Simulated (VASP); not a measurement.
# W3Cl (P-62m) in VASP: single point with PBE

Aim: the single point of W3Cl with PBE.

All numbers are computed with VASP 6.6.1; they aren't measurements. Logs are shortened: lines on timing, memory, paths and dates and some standing lists are left out, and cuts for length are marked.

## 1. The cell of the first run

The structure is hexagonal, space group P-62m (No. 189). The conventional cell has a = 4.778 Å, b = 4.778 Å, c = 3.674 Å, α = 90.00°, β = 90.00°, γ = 120.00°. Within 3.3 Å of W (site symmetry m2m) lie 2 Cl at 2.47 Å and 6 W at 2.71 to 2.86 Å. Cl (site symmetry -62m) has 6 W at 2.47 Å within 3.3 Å.

The cell was generated, and may not be a known phase.

## 2. Single point, PBE

INCAR reads:

```
SYSTEM = W3Cl
ALGO = Normal ; EDIFF = 1E-6
ENCUT = 500 ; GGA = PE
GGA_COMPAT = .FALSE. ; ISIF = 2
ISMEAR = 0 ; LASPH = .TRUE.
LCHARG = .FALSE. ; LREAL = .FALSE.
LWAVE = .FALSE. ; NBANDS = 32
NELM = 120 ; PREC = Accurate
SIGMA = 0.2
```

KPOINTS reads:

```
k-points
0
G
  6 6 3
  0 0 0
```

POSCAR reads:

```
W3Cl
1.0
    4.7782267918      0.0000000036      0.0000000000
   -2.3891133990      4.1380657849      0.0000000000
    0.0000000000      0.0000000000      3.6743562991
W Cl
3 1
Direct
    0.3449954866      0.0000000000      0.5000000000
    0.0000000000      0.3449954866      0.5000000000
    0.6550045134      0.6550045134      0.5000000000
    0.0000000000      0.0000000000      0.0000000000
```

Potentials or basis: VASP PAW PBE potentials, release 64 (W_sv, Cl).

The run is started by

```bash
> cat potpaw_PBE.64/W_sv/POTCAR potpaw_PBE.64/Cl/POTCAR > POTCAR
> mpirun -np 1 vasp_std > vasp.out
```

OUTCAR:

```text
SYSTEM = W3Cl
   EDIFF = 1E-6
   ENCUT = 500
   GGA = PE
   ISIF = 2
   ISMEAR = 0
   LASPH = .TRUE.
   LREAL = .FALSE.
   NELM = 120
   PREC = Accurate

 ion  position               nearest neighbor table
   1  0.345  0.000  0.500-   4 2.47   4 2.47   3 2.71   2 2.71   3 2.71   2 2.71   2 2.86   3 2.86

   2  0.000  0.345  0.500-   4 2.47   4 2.47   1 2.71   3 2.71   1 2.71   3 2.71   3 2.86   1 2.86

   3  0.655  0.655  0.500-   4 2.47   4 2.47   1 2.71   1 2.71   2 2.71   2 2.71   2 2.86   1 2.86

   4  0.000  0.000  0.000-   2 2.47   2 2.47   3 2.47   3 2.47   1 2.47   1 2.47

  LATTYP: Found a hexagonal cell.
 ALAT       =     4.7782267918
 C/A-ratio  =     0.7689790500

  Lattice vectors:

 A1 = (   4.7782267918,   0.0000000036,   0.0000000000)
 A2 = (  -2.3891133990,   4.1380657849,   0.0000000000)
 A3 = (   0.0000000000,   0.0000000000,   3.6743562991)

Analysis of symmetry for initial positions (statically):
=====================================================================
 Subroutine PRICEL returns:
 Original cell was already a primitive cell.

 Routine SETGRP: Setting up the symmetry group for a
 hexagonal supercell.

 Subroutine GETGRP returns: Found 12 space group operations
 (whereof 12 operations were pure point group operations)
 out of a pool of 24 trial point group operations.

The static configuration has the point symmetry D_3h.

Analysis of symmetry for dynamics (positions and initial velocities):
=====================================================================
 Subroutine PRICEL returns:
 Original cell was already a primitive cell.

 Routine SETGRP: Setting up the symmetry group for a
 hexagonal supercell.

 Subroutine GETGRP returns: Found 12 space group operations
 (whereof 12 operations were pure point group operations)
 out of a pool of 24 trial point group operations.

The dynamic configuration has the point symmetry D_3h.

 Subroutine INISYM returns: Found 12 space group operations
 (whereof 12 operations are pure point group operations),
 and found     1 'primitive' translations

----------------------------------------------------------------------------------------

                                     Primitive cell

  volume of cell :      72.6516

  direct lattice vectors                    reciprocal lattice vectors
     4.778226792  0.000000004  0.000000000     0.209282657  0.120829399  0.000000000
    -2.389113399  4.138065785  0.000000000    -0.000000000  0.241658797  0.000000000
     0.000000000  0.000000000  3.674356299     0.000000000  0.000000000  0.272156514

  length of vectors
     4.778226792  4.778226792  3.674356299     0.241658797  0.241658797  0.272156514

  position of ions in fractional coordinates (direct lattice)
     0.344995487  1.000000000  0.500000000
     1.000000000  0.344995487  0.500000000
     0.655004513  0.655004513  0.500000000
     0.000000000  0.000000000  0.000000000

  ion indices of the primitive-cell ions
   primitive index   ion index
                 1           1
                 2           2
                 3           3
                 4           4

----------------------------------------------------------------------------------------

 KPOINTS: k-points

Automatic generation of k-mesh.
 Grid dimensions read from file:
 generate k-points for:    6    6    3

 Generating k-lattice:

  Cartesian coordinates                     Fractional coordinates (reciprocal lattice)
     0.034880443  0.020138233  0.000000000     0.166666667  0.000000000  0.000000000
    -0.000000000  0.040276466  0.000000000     0.000000000  0.166666667  0.000000000
     0.000000000  0.000000000  0.090718838     0.000000000  0.000000000  0.333333333

  Length of vectors
     0.040276466  0.040276466  0.090718838

  Shift w.r.t. Gamma in fractional coordinates (k-lattice)
     0.000000000  0.000000000  0.000000000

 Subroutine IBZKPT returns following result:
 ===========================================

 Found     14 irreducible k-points:

 Following reciprocal coordinates:
            Coordinates               Weight
  0.000000  0.000000  0.000000      1.000000
  0.166667 -0.000000  0.000000      6.000000
  0.333333 -0.000000  0.000000      6.000000
  0.500000 -0.000000  0.000000      3.000000
  0.166667  0.166667  0.000000      6.000000
  0.333333  0.166667  0.000000     12.000000
  0.333333  0.333333  0.000000      2.000000
  0.000000  0.000000  0.333333      2.000000
  0.166667 -0.000000  0.333333     12.000000
  0.333333 -0.000000  0.333333     12.000000
  0.500000 -0.000000  0.333333      6.000000
  0.166667  0.166667  0.333333     12.000000
  0.333333  0.166667  0.333333     24.000000
  0.333333  0.333333  0.333333      4.000000
   k-points           NKPTS =     14   k-points in BZ     NKDIM =     14   number of bands    NBANDS=     32
   number of dos      NEDOS =    301   number of ions     NIONS =      4
   total plane-waves  NPLWV =  36288
   dimension x,y,z NGX =    36 NGY =   36 NGZ =   28
   dimension x,y,z NGXF=    72 NGYF=   72 NGZF=   56
   ions per type =               3   1
   NGX,Y,Z   is equivalent  to a cutoff of  12.53, 12.53, 12.67 a.u.
   NGXF,Y,Z  is equivalent  to a cutoff of  25.05, 25.05, 25.34 a.u.
 SYSTEM =  W3Cl
   PREC   = accura    normal or accurate (medium, high low for compatibility)
   ISTART =      0    job   : 0-new  1-cont  2-samecut
   ICHARG =      2    charge: 1-file 2-atom 10-const
   ISPIN  =      1    spin polarized calculation?
   LNONCOLLINEAR =      F non collinear calculations
   LSORBIT =      F    spin-orbit coupling
   LASPH  =      T    aspherical Exc in radial PAW
   ENCUT  =  500.0 eV  36.75 Ry    6.06 a.u.   8.71  8.71  6.70*2*pi/ulx,y,z
   NELM   =    120;   NELMIN=  2; NELMDL= -5     # of ELM steps
   EDIFF  = 0.1E-05   stopping-criterion for ELM
   LREAL  =      F    real-space projection
   EDIFFG = 0.1E-04   stopping-criterion for IOM
   NSW    =      0    number of steps for IOM
   IBRION =     -1    ionic relax: 0-MD 1-quasi-New 2-CG
   NFREE  =      0    steps in history (QN), initial steepest desc. (CG)
   ISIF   =      2    stress and relaxation
   ISYM   =      2    0-nonsym 1-usesym 2-fastsym
   POTIM  = 0.5000    time-step for ionic-motion
   TEBEG  =    0.0;   TEEND  =   0.0 temperature during run
   PSTRESS=    0.0 pullay stress
   NELECT =      49.0000    total number of electrons
   NUPDOWN=      -1.0000    fix difference up-down
   EMIN   =  10.00;   EMAX   =-10.00  energy-range for DOS
   EFERMI =   0.00;   METHOD = LEGACY
   ISMEAR =     0;   SIGMA  =   0.20  broadening in eV -4-tet -1-fermi 0-gaus
   EFERMI_NEDOS =   21; number of points for ismear=-14 and -15
   IALGO  =     38    algorithm
   IMIX   =      4    mixing-type and parameters
     AMIX     =   0.40;   BMIX     =  1.00
     AMIX_MAG =   1.60;   BMIX_MAG =  1.00
  volume/ion in A,a.u.               =      18.16       122.57
  Fermi-wavevector in a.u.,A,eV,Ry     =   1.435682  2.713046 28.044111  2.061184
  Thomas-Fermi vector in A             =   2.554954
   LORBIT       =      0    0 simple, 1 ext, 2 COOP (PROOUT), +10 PAW based schemes
   GGA     = PE    functional components
   LHFCALC =     F    Hartree Fock is set to
   AEXX    =    0.0000 exact exchange contribution
   IVDW    =     0    specifies the selected vdW correction
   LEPSILON=     F    determine dielectric tensor
   LRPA    =     F    only Hartree local field effects (RPA)
 non-spin polarized calculation
 Gauss-broadening in eV      SIGMA  =   0.20
  energy-cutoff  :      500.00
  volume of cell :       72.65
 maximum number of plane-waves:      1853
 NGX is ok and might be reduce to    36

 number of electron      48.9999999 magnetization

 Free energy of the ion-electron system (eV)
  ---------------------------------------------------
  ext. energy  EPLUGINS =         0.00000000
  ---------------------------------------------------
  free energy    TOTEN  =       -34.39429564 eV

  energy without entropy =      -34.32015583  energy(sigma->0) =      -34.35722574

 E-fermi :   9.0379     XC(G=0): -12.0771

 val. band max:        9.0140128717   @ k =   0.1667  -0.0000   0.3333
 cond. band min:       9.0917473441   @ k =   0.1667   0.1667   0.3333
 fundamental gap:      0.0777344724
 Fermi energy:         9.0379315158

 k-point     1 :       0.0000    0.0000    0.0000
  band No.  band energies     occupation
      1     -65.1767      2.00000
      2     -65.0512      2.00000
      3     -65.0512      2.00000
      4     -29.6750      2.00000
      5     -29.5587      2.00000
      6     -29.5435      2.00000
[... 24 lines left out ...]
     31      11.7877      0.00000
     32      11.7877      0.00000

 k-point     2 :       0.1667   -0.0000    0.0000
  band No.  band energies     occupation
      1     -65.1673      2.00000
      2     -65.0575      2.00000
      3     -65.0547      2.00000
      4     -29.7251      2.00000
      5     -29.6731      2.00000
      6     -29.6589      2.00000
[... 24 lines left out ...]
     31      11.6400      0.00000
     32      12.5778      0.00000

 k-point     3 :       0.3333   -0.0000    0.0000
  band No.  band energies     occupation
      1     -65.1422      2.00000
      2     -65.0765      2.00000
      3     -65.0610      2.00000
      4     -29.8497      2.00000
      5     -29.6275      2.00000
      6     -29.6159      2.00000
[... 24 lines left out ...]
     31      11.7540      0.00000
     32      12.8205      0.00000

 k-point     4 :       0.5000   -0.0000    0.0000
  band No.  band energies     occupation
      1     -65.1168      2.00000
      2     -65.0992      2.00000
      3     -65.0639      2.00000
      4     -29.8941      2.00000
      5     -29.5654      2.00000
      6     -29.5543      2.00000
[... 24 lines left out ...]
     31      12.4589      0.00000
     32      12.9019      0.00000

 k-point     5 :       0.1667    0.1667    0.0000
  band No.  band energies     occupation
      1     -65.1500      2.00000
      2     -65.0677      2.00000
      3     -65.0620      2.00000
      4     -29.7502      2.00000
      5     -29.7418      2.00000
      6     -29.6294      2.00000
[... 24 lines left out ...]
     31      11.4354      0.00000
     32      12.7922      0.00000

 k-point     6 :       0.3333    0.1667    0.0000
  band No.  band energies     occupation
      1     -65.1223      2.00000
      2     -65.0884      2.00000
      3     -65.0692      2.00000
      4     -29.8108      2.00000
      5     -29.6051      2.00000
      6     -29.5808      2.00000
[... 24 lines left out ...]
     31      11.6938      0.00000
     32      12.3360      0.00000

 k-point     7 :       0.3333    0.3333    0.0000
  band No.  band energies     occupation
      1     -65.1005      2.00000
      2     -65.1005      2.00000
      3     -65.0791      2.00000
      4     -29.6386      2.00000
      5     -29.5990      2.00000
      6     -29.5990      2.00000
[... 24 lines left out ...]
     31      11.7739      0.00000
     32      11.9395      0.00000

 k-point     8 :       0.0000    0.0000    0.3333
  band No.  band energies     occupation
      1     -65.1760      2.00000
      2     -65.0506      2.00000
      3     -65.0506      2.00000
      4     -29.7236      2.00000
      5     -29.5557      2.00000
      6     -29.5392      2.00000
[... 24 lines left out ...]
     31      11.6912      0.00000
     32      11.6912      0.00000

 k-point     9 :       0.1667   -0.0000    0.3333
  band No.  band energies     occupation
      1     -65.1665      2.00000
      2     -65.0568      2.00000
      3     -65.0540      2.00000
      4     -29.7196      2.00000
      5     -29.7056      2.00000
      6     -29.6660      2.00000
[... 24 lines left out ...]
     31      11.7335      0.00000
     32      11.9154      0.00000

 k-point    10 :       0.3333   -0.0000    0.3333
  band No.  band energies     occupation
      1     -65.1414      2.00000
      2     -65.0758      2.00000
      3     -65.0603      2.00000
      4     -29.8420      2.00000
      5     -29.6594      2.00000
      6     -29.6212      2.00000
[... 24 lines left out ...]
     31      11.9983      0.00000
     32      12.9788      0.00000

 k-point    11 :       0.5000   -0.0000    0.3333
  band No.  band energies     occupation
      1     -65.1161      2.00000
      2     -65.0984      2.00000
      3     -65.0633      2.00000
      4     -29.8860      2.00000
      5     -29.6006      2.00000
      6     -29.5970      2.00000
[... 24 lines left out ...]
     31      11.9167      0.00000
     32      12.2397      0.00000

 k-point    12 :       0.1667    0.1667    0.3333
  band No.  band energies     occupation
      1     -65.1492      2.00000
      2     -65.0670      2.00000
      3     -65.0613      2.00000
      4     -29.7409      2.00000
      5     -29.7376      2.00000
      6     -29.6735      2.00000
[... 24 lines left out ...]
     31      11.8012      0.00000
     32      12.5077      0.00000

 k-point    13 :       0.3333    0.1667    0.3333
  band No.  band energies     occupation
      1     -65.1215      2.00000
      2     -65.0878      2.00000
      3     -65.0685      2.00000
      4     -29.8030      2.00000
      5     -29.6212      2.00000
      6     -29.5989      2.00000
[... 24 lines left out ...]
     31      11.9829      0.00000
     32      12.7495      0.00000

 k-point    14 :       0.3333    0.3333    0.3333
  band No.  band energies     occupation
      1     -65.0998      2.00000
      2     -65.0998      2.00000
      3     -65.0783      2.00000
      4     -29.6279      2.00000
      5     -29.5952      2.00000
      6     -29.5952      2.00000
[... 24 lines left out ...]
     31      11.9986      0.00000
     32      12.4852      0.00000

------------------------ aborting loop because EDIFF is reached ----------------------------------------

  FORCE on cell =-STRESS in cart. coord.  units (eV):
  Direction    XX          YY          ZZ          XY          YZ          ZX
  --------------------------------------------------------------------------------------
  -------------------------------------------------------------------------------------
  Total        0.5350820      0.5350820      0.5602498      0.0000000     -0.0000000      0.0000000
  in kB       11.8000942     11.8000942     12.3551174      0.0000000     -0.0000000      0.0000000
  external PRESSURE =      11.9851019 kB  Pullay stress =       0.0000000 kB

 VOLUME and BASIS-vectors are now :
 -----------------------------------------------------------------------------
  energy-cutoff  :      500.00
  volume of cell :       72.65
      direct lattice vectors                 reciprocal lattice vectors
     4.778226792  0.000000004  0.000000000     0.209282657  0.120829399  0.000000000
    -2.389113399  4.138065785  0.000000000    -0.000000000  0.241658797  0.000000000
     0.000000000  0.000000000  3.674356299     0.000000000  0.000000000  0.272156514

 POSITION                                       TOTAL-FORCE (eV/Angst)
 -----------------------------------------------------------------------------------
      1.64847      0.00000      1.83718         0.092423      0.000000      0.000000
     -0.82423      1.42761      1.83718        -0.046212      0.080041      0.000000
      1.56488      2.71045      1.83718        -0.046212     -0.080041     -0.000000
      0.00000      0.00000      0.00000        -0.000000     -0.000000      0.000000
 -----------------------------------------------------------------------------------
    total drift:                               -0.000001     -0.000002     -0.000000

  FREE ENERGIE OF THE ION-ELECTRON SYSTEM (eV)
  ---------------------------------------------------
  free  energy   TOTEN  =       -34.3942956444 eV

  energy  without entropy=      -34.3201558263  energy(sigma->0) =      -34.35722574
```

Wall time 44 s (1 thread of Intel Xeon 8481C, shared host); peak memory 0.18 GiB.

Results:

```yaml
Free_energy: -34.3943 eV
Pressure: 1.2 GPa
Largest_force: 0.092 eV/Å
Band_gap_on_the_k_mesh: zero (an odd number of electrons rules out a gap without spin polarisation)
```

Forces on the atoms (eV/Å):
```
W    0.092  0.000  0.000
W   -0.046  0.080  0.000
W   -0.046 -0.080  0.000
Cl   0.000  0.000  0.000
```

Caveat: the k points lie up to 0.57 Å⁻¹ apart, too coarse for converged energies and pressures of a metal; spin-orbit coupling is left out, which moves the levels of the heavy elements.

The gap in the log of VASP goes by the Fermi energy; the results here count the filled bands.